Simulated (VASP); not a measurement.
# BN (P6_3mc) in VASP: further runs

BN is run at these levels: LDA; tasks: single point, relaxation of cell and atoms.

All numbers are computed with VASP 6.6.1; they aren't measurements. Logs are shortened: lines on timing, memory, paths and dates and some standing lists are left out, and cuts for length are marked.

## (1) The cell of the first run

Symmetry: P6_3mc, No. 186, hexagonal system. The conventional cell has a = 2.523 Å, b = 2.523 Å, c = 4.175 Å, α = 90.00°, β = 90.00°, γ = 120.00°. Within 2.1 Å of B (site symmetry 3m) lie 4 N at 1.55 to 1.56 Å. N (site symmetry 3m) has 4 B at 1.55 to 1.56 Å within 2.1 Å.

## (2) Single point, LDA

INCAR

```
SYSTEM = BN
ALGO = Normal ; EDIFF = 1E-6
ENCUT = 600 ; GGA = CA
GGA_COMPAT = .False. ; ISIF = 2
ISMEAR = 0 ; LASPH = .True.
LCHARG = .True. ; LELF = .True.
LREAL = .False. ; LVHAR = .True.
LWAVE = .False. ; NBANDS = 16
NELM = 120 ; PREC = Accurate
SIGMA = 0.1
```

KPOINTS

```
k-points
0
Gamma
  9 9 6
  0 0 0
```

POSCAR

```
BN
1.0
    2.5231052638      0.0000000000      0.0000000000
   -1.2615526319      2.1850732549      0.0000000000
    0.0000000000      0.0000000000      4.1752672262
B N
2 2
Direct
    0.3333333333      0.6666666667     -0.0001461617
    0.6666666667      0.3333333333      0.4998538383
    0.3333333333      0.6666666667      0.3741461617
    0.6666666667      0.3333333333      0.8741461617
```

Potentials or basis: VASP PAW LDA potentials, release 64 (B, N).

Launch:

```console
$ cat potpaw_LDA.64/B/POTCAR potpaw_LDA.64/N/POTCAR > POTCAR
$ mpirun -np 1 vasp_std > vasp.out
```

OUTCAR:

```text
SYSTEM = BN
   EDIFF = 1E-6
   ENCUT = 600
   GGA = CA
   ISIF = 2
   ISMEAR = 0
   LASPH = .True.
   LREAL = .False.
   NELM = 120
   PREC = Accurate

 ion  position               nearest neighbor table
   1  0.333  0.667  1.000-   4 1.55   4 1.55   4 1.55   3 1.56
   2  0.667  0.333  0.500-   3 1.55   3 1.55   3 1.55   4 1.56
   3  0.333  0.667  0.374-   2 1.55   2 1.55   2 1.55   1 1.56
   4  0.667  0.333  0.874-   1 1.55   1 1.55   1 1.55   2 1.56

  LATTYP: Found a hexagonal cell.
 ALAT       =     2.5231052638
 C/A-ratio  =     1.6548129347

  Lattice vectors:

 A1 = (   2.5231052638,   0.0000000000,   0.0000000000)
 A2 = (  -1.2615526319,   2.1850732549,   0.0000000000)
 A3 = (   0.0000000000,   0.0000000000,   4.1752672262)

Analysis of symmetry for initial positions (statically):
=====================================================================
 Subroutine PRICEL returns:
 Original cell was already a primitive cell.

 Routine SETGRP: Setting up the symmetry group for a
 hexagonal supercell.

 Subroutine GETGRP returns: Found 12 space group operations
 (whereof  6 operations were pure point group operations)
 out of a pool of 24 trial point group operations.

The static configuration has the point symmetry C_3v.
 The point group associated with its full space group is C_6v.

Analysis of symmetry for dynamics (positions and initial velocities):
=====================================================================
 Subroutine PRICEL returns:
 Original cell was already a primitive cell.

 Routine SETGRP: Setting up the symmetry group for a
 hexagonal supercell.

 Subroutine GETGRP returns: Found 12 space group operations
 (whereof  6 operations were pure point group operations)
 out of a pool of 24 trial point group operations.

The dynamic configuration has the point symmetry C_3v.
 The point group associated with its full space group is C_6v.

 Subroutine INISYM returns: Found 12 space group operations
 (whereof  6 operations are pure point group operations),
 and found     1 'primitive' translations

----------------------------------------------------------------------------------------

                                     Primitive cell

[... 92 lines left out ...]
   ENCUT  =  600.0 eV  44.10 Ry    6.64 a.u.   5.04  5.04  8.34*2*pi/ulx,y,z
   NELM   =    120;   NELMIN=  2; NELMDL= -5     # of ELM steps
   EDIFF  = 0.1E-05   stopping-criterion for ELM
   LREAL  =      F    real-space projection
   EDIFFG = 0.1E-04   stopping-criterion for IOM
   NSW    =      0    number of steps for IOM
   IBRION =     -1    ionic relax: 0-MD 1-quasi-New 2-CG
   NFREE  =      0    steps in history (QN), initial steepest desc. (CG)
   ISIF   =      2    stress and relaxation
   ISYM   =      2    0-nonsym 1-usesym 2-fastsym
   POTIM  = 0.5000    time-step for ionic-motion
   TEBEG  =    0.0;   TEEND  =   0.0 temperature during run
   PSTRESS=    0.0 pullay stress
   NELECT =      16.0000    total number of electrons
   NUPDOWN=      -1.0000    fix difference up-down
   EMIN   =  10.00;   EMAX   =-10.00  energy-range for DOS
   EFERMI =   0.00;   METHOD = LEGACY
   ISMEAR =     0;   SIGMA  =   0.10  broadening in eV -4-tet -1-fermi 0-gaus
   EFERMI_NEDOS =   21; number of points for ismear=-14 and -15
   IALGO  =     38    algorithm
   IMIX   =      4    mixing-type and parameters
     AMIX     =   0.40;   BMIX     =  1.00
     AMIX_MAG =   1.60;   BMIX_MAG =  1.00
  volume/ion in A,a.u.               =       5.75        38.83
  Fermi-wavevector in a.u.,A,eV,Ry     =   1.450172  2.740428 28.613049  2.103000
  Thomas-Fermi vector in A             =   2.567815
   LORBIT       =      0    0 simple, 1 ext, 2 COOP (PROOUT), +10 PAW based schemes
   GGA     = CA    functional components
   LHFCALC =     F    Hartree Fock is set to
   AEXX    =    0.0000 exact exchange contribution
   IVDW    =     0    specifies the selected vdW correction
   LEPSILON=     F    determine dielectric tensor
   LRPA    =     F    only Hartree local field effects (RPA)
 non-spin polarized calculation
 Gauss-broadening in eV      SIGMA  =   0.10
  energy-cutoff  :      600.00
  volume of cell :       23.02
 maximum number of plane-waves:       780
   NGX = 11   NGY = 11   NGZ = 17

 number of electron      16.0000002 magnetization

 Free energy of the ion-electron system (eV)
  ---------------------------------------------------
  ext. energy  EPLUGINS =         0.00000000
  ---------------------------------------------------
  free energy    TOTEN  =       -38.76043795 eV

  energy without entropy =      -38.76043795  energy(sigma->0) =      -38.76043795

 E-fermi :   8.3492     XC(G=0): -13.2220

 val. band max:        7.8875089489   @ k =   0.0000   0.0000   0.0000
 cond. band min:      12.7840785172   @ k =   0.3333   0.3333   0.0000
 fundamental gap:      4.8965695683
 Fermi energy:         8.3491715517

 k-point     1 :       0.0000    0.0000    0.0000
  band No.  band energies     occupation
      1     -12.6686      2.00000
      2      -8.3329      2.00000
      3      -3.3190      2.00000
      4       5.6982      2.00000
      5       5.6982      2.00000
      6       7.5838      2.00000
[... 433 lines left out ...]
      3      -1.5151      2.00000
      4      -0.0249      2.00000
      5      -0.0249      2.00000
      6       1.8257      2.00000
[... 8 lines left out ...]
     15      24.2234      0.00000
     16      24.2234      0.00000

 [... further k-points ...]

------------------------ aborting loop because EDIFF is reached ----------------------------------------

  FORCE on cell =-STRESS in cart. coord.  units (eV):
  Direction    XX          YY          ZZ          XY          YZ          ZX
  --------------------------------------------------------------------------------------
  -------------------------------------------------------------------------------------
  Total        0.1087706      0.1087706      0.0982476      0.0000000      0.0000000      0.0000000
  in kB        7.5707081      7.5707081      6.8382814      0.0000000      0.0000000      0.0000000
  external PRESSURE =       7.3265659 kB  Pullay stress =       0.0000000 kB

 VOLUME and BASIS-vectors are now :
 -----------------------------------------------------------------------------
  energy-cutoff  :      600.00
  volume of cell :       23.02
      direct lattice vectors                 reciprocal lattice vectors
     2.523105264  0.000000000  0.000000000     0.396337012  0.228825280  0.000000000
    -1.261552632  2.185073255  0.000000000     0.000000000  0.457650561  0.000000000
     0.000000000  0.000000000  4.175267226     0.000000000  0.000000000  0.239505628

 POSITION                                       TOTAL-FORCE (eV/Angst)
 -----------------------------------------------------------------------------------
     -0.00000      1.45672      4.17466         0.000000      0.000000     -0.008963
      1.26155      0.72836      2.08702        -0.000000      0.000000     -0.008963
     -0.00000      1.45672      1.56216        -0.000000     -0.000000      0.008963
      1.26155      0.72836      3.64979         0.000000      0.000000      0.008963
 -----------------------------------------------------------------------------------
    total drift:                               -0.000000      0.000000     -0.000539

  FREE ENERGIE OF THE ION-ELECTRON SYSTEM (eV)
  ---------------------------------------------------
  free  energy   TOTEN  =       -38.7604379491 eV

  energy  without entropy=      -38.7604379491  energy(sigma->0) =      -38.76043795
```

OSZICAR:

```text
N       E                     dE             d eps       ncg     rms          rms(c)
DAV:   1     0.388876126742E+02    0.38888E+02   -0.92226E+03  1536   0.110E+03
DAV:   2    -0.388169997098E+02   -0.77705E+02   -0.72266E+02  2216   0.234E+02
DAV:   3    -0.411287848586E+02   -0.23118E+01   -0.23056E+01  1800   0.359E+01
DAV:   4    -0.411335257598E+02   -0.47409E-02   -0.47407E-02  1824   0.201E+00
DAV:   5    -0.411335373932E+02   -0.11633E-04   -0.11633E-04  1704   0.895E-02    0.939E+00
DAV:   6    -0.390536059437E+02    0.20799E+01   -0.25424E+00  1840   0.142E+01    0.430E+00
DAV:   7    -0.388262626130E+02    0.22734E+00   -0.28933E-01  1960   0.426E+00    0.259E+00
DAV:   8    -0.387619768318E+02    0.64286E-01   -0.80640E-02  1896   0.208E+00    0.259E-01
DAV:   9    -0.387604850310E+02    0.14918E-02   -0.25939E-03  1680   0.507E-01    0.145E-01
DAV:  10    -0.387604391538E+02    0.45877E-04   -0.16057E-04  1976   0.110E-01    0.168E-02
DAV:  11    -0.387604382024E+02    0.95140E-06   -0.14225E-05  1816   0.330E-02    0.117E-02
DAV:  12    -0.387604379491E+02    0.25331E-06   -0.14601E-06   960   0.111E-02
   1 F= -.38760438E+02 E0= -.38760438E+02  d E =-.128701E-12
```

stdout:

```text
POSCAR found type information on POSCAR B N
 POSCAR found :  2 types and       4 ions
 scaLAPACK will be used
 LDA part: xc-table for (Slater(with rela. corr.)+CA(PZ))
 , standard interpolation
 POSCAR, INCAR and KPOINTS ok, starting setup
 FFT: planning ... GRIDC
 FFT: planning ... GRID_SOFT
 FFT: planning ... GRID
 WAVECAR not read
 entering main loop
```

It took 31 s on 1 thread of Intel Xeon 8481C, shared host; peak memory 0.13 GiB.

Results:

- Free energy: -38.7604 eV
- Pressure: 0.7 GPa
- Largest force: 0.009 eV/Å
- Band gap on the k mesh: 4.90 eV (least direct gap 8.27 eV)

Forces in eV/Å, atoms in the order of the input:
```
B    0.000  0.000 -0.009
B    0.000  0.000 -0.009
N    0.000  0.000  0.009
N    0.000  0.000  0.009
```

Levels at points of the mesh, in eV from the valence-band top:
```tsv
k point	band 5	band 6	band 7	band 8	band 9	band 10	band 11	band 12
(0.00, 0.00, 0.00)	-2.19	-0.30	0.00	0.00	8.34	8.34	8.63	9.93
(0.00, 0.00, 0.50)	-1.21	-1.21	-1.21	-1.21	9.70	9.70	9.93	9.93
```

## (3) Relaxation of cell and atoms, LDA

INCAR

```
ALGO = Normal
EDIFF = 1E-7
EDIFFG = -0.002
ENCUT = 600
GGA = CA
GGA_COMPAT = F
IBRION = 2
ISIF = 3
ISMEAR = 0
LASPH = T
LCHARG = F
LREAL = F
LWAVE = F
NELM = 120
NELMIN = 4
NSW = 100
PREC = Accurate
SIGMA = 0.02
```

KPOINTS

```
k-points
0
Gamma
  12 12 6
```

POSCAR is that of step 2.

Potentials or basis: VASP PAW LDA potentials, release 64 (B, N).

Launch:

```console
$ cat potpaw_LDA.64/B/POTCAR potpaw_LDA.64/N/POTCAR > POTCAR
$ mpirun -np 1 vasp_std > vasp.out
```

It took 65 s on 1 thread of Intel Xeon 8481C, shared host; peak memory 0.14 GiB.

The run converged. Its results:

- Free energy: -38.7606 eV
- Relaxed volume: 5.77 Å³/atom
- Relaxed cell: a = 2.525 Å, b = 2.525 Å, c = 4.178 Å, α = 90.00°, β = 90.00°, γ = 120.00°
- Space group after relaxing (to 0.1 Å): P6_3mc (No. 186)
- Energy gained by relaxing: 0.0 meV/atom
- Ionic steps: 3
- Pressure after relaxing: 0.0 GPa
- Band gap on the k mesh: 4.91 eV (least direct gap 8.27 eV)

Step by step:
| step | energy change (eV) | largest force (eV/Å) | pressure (GPa) | volume (Å³) |
| --- | --- | --- | --- | --- |
| 1 | 0.0000 | 0.0090 | 0.74 | 23.02 |
| 2 | 0.0000 | 0.0091 | -0.79 | 23.11 |
| 3 | -0.0001 | 0.0002 | 0.00 | 23.06 |

Final structure:
```
B N
1.0
     2.52471    0.00000    0.00000
    -1.26236    2.18647    0.00000
     0.00000    0.00000    4.17768
B N
2 2
Direct
  0.33333 0.66667 0.99980
  0.66667 0.33333 0.49980
  0.33333 0.66667 0.37420
  0.66667 0.33333 0.87420
```

Levels at points of the mesh, in eV from the valence-band top:
```
           k point  band 5  band 6  band 7  band 8  band 9  band 10  band 11  band 12
(0.00, 0.00, 0.00)   -2.18   -0.30    0.00    0.00    8.33     8.33     8.62     9.91
(0.50, 0.00, 0.00)   -7.04   -5.13   -4.59   -2.17    6.70     7.88    10.59    11.63
(0.00, 0.00, 0.50)   -1.21   -1.21   -1.21   -1.21    9.68     9.68     9.92     9.92
(0.50, 0.00, 0.50)   -3.88   -3.88   -3.67   -3.67    6.57     6.57    10.13    10.13
```

A k mesh can miss the band edges.

## (4) Single point, LDA

This run uses another cell than the first one, of 5.93 Å³/atom.

INCAR

```
PREC = Accurate ; ENCUT = 600
EDIFF = 1E-6 ; ISMEAR = 0
SIGMA = 0.1 ; LREAL = F
LASPH = T ; NELM = 120
ALGO = Normal ; ISIF = 2
LWAVE = F ; LCHARG = F
NBANDS = 16 ; GGA_COMPAT = F
```

KPOINTS

```
regular mesh
0
Gamma
  9 9 4
```

POSCAR

```
BN
1.0
    2.5500000000      0.0000000000      0.0000000000
   -1.2750000000      2.2083647797      0.0000000000
    0.0000000000      0.0000000000      4.2100000000
B N
2 2
Direct
    0.3333333333      0.6666666667      0.0000000000
    0.6666666667      0.3333333333      0.5000000000
    0.3333333333      0.6666666667      0.3740000000
    0.6666666667      0.3333333333      0.8740000000
```

Potentials or basis: VASP PAW LDA potentials, release 64 (B, N).

Launch:

```console
$ cat potpaw_LDA.64/B/POTCAR potpaw_LDA.64/N/POTCAR > POTCAR
$ mpirun -np 1 vasp_std > vasp.out
```

OUTCAR:

```text
PREC = Accurate
   ENCUT = 600
   EDIFF = 1E-6
   ISMEAR = 0
   LREAL = F
   LASPH = T
   NELM = 120
   ISIF = 2

 ion  position               nearest neighbor table
   1  0.333  0.667  0.000-   4 1.56   4 1.56   4 1.56   3 1.57
   2  0.667  0.333  0.500-   3 1.56   3 1.56   3 1.56   4 1.57
   3  0.333  0.667  0.374-   2 1.56   2 1.56   2 1.56   1 1.57
   4  0.667  0.333  0.874-   1 1.56   1 1.56   1 1.56   2 1.57

  LATTYP: Found a hexagonal cell.
 ALAT       =     2.5500000000
[... 654 lines left out ...]

  FORCE on cell =-STRESS in cart. coord.  units (eV):
  Direction    XX          YY          ZZ          XY          YZ          ZX
  --------------------------------------------------------------------------------------
  -------------------------------------------------------------------------------------
  Total       -1.6673877     -1.6673877     -1.3747907      0.0000000      0.0000000      0.0000000
  in kB     -112.6818794   -112.6818794    -92.9082053      0.0000000      0.0000000      0.0000000
  external PRESSURE =    -106.0906547 kB  Pullay stress =       0.0000000 kB

 VOLUME and BASIS-vectors are now :
 -----------------------------------------------------------------------------
  energy-cutoff  :      600.00
  volume of cell :       23.71
      direct lattice vectors                 reciprocal lattice vectors
     2.550000000  0.000000000  0.000000000     0.392156863  0.226411870  0.000000000
    -1.275000000  2.208364780  0.000000000     0.000000000  0.452823741  0.000000000
     0.000000000  0.000000000  4.210000000     0.000000000  0.000000000  0.237529691

 POSITION                                       TOTAL-FORCE (eV/Angst)
 -----------------------------------------------------------------------------------
     -0.00000      1.47224      0.00000         0.000000     -0.000000     -0.061982
      1.27500      0.73612      2.10500        -0.000000      0.000000     -0.061982
     -0.00000      1.47224      1.57454        -0.000000     -0.000000      0.061982
      1.27500      0.73612      3.67954        -0.000000      0.000000      0.061982
 -----------------------------------------------------------------------------------
    total drift:                                0.000000      0.000000     -0.000524

  FREE ENERGIE OF THE ION-ELECTRON SYSTEM (eV)
  ---------------------------------------------------
  free  energy   TOTEN  =       -38.7402409748 eV

  energy  without entropy=      -38.7402409748  energy(sigma->0) =      -38.74024097
```

Run time: 15 s. Hardware: 1 thread of Intel Xeon (Emerald Rapids), shared host; peak memory 0.13 GiB.

Results:

```yaml
Free_energy: -38.7402 eV
Pressure: -10.6 GPa
Largest_force: 0.062 eV/Å
Band_gap_on_the_k_mesh: 4.93 eV (least direct gap 8.11 eV)
```

Forces in eV/Å, atoms in the order of the input:
```
B    0.000  0.000 -0.062
B    0.000  0.000 -0.062
N    0.000  0.000  0.062
N    0.000  0.000  0.062
```

Stress tensor (GPa, compression positive):
```
-11.27   0.00   0.00
  0.00 -11.27   0.00
  0.00   0.00  -9.29
```

Caveat: the cell stands under tension. A k mesh can miss the band edges.

(Continued in part 2 of 2.)
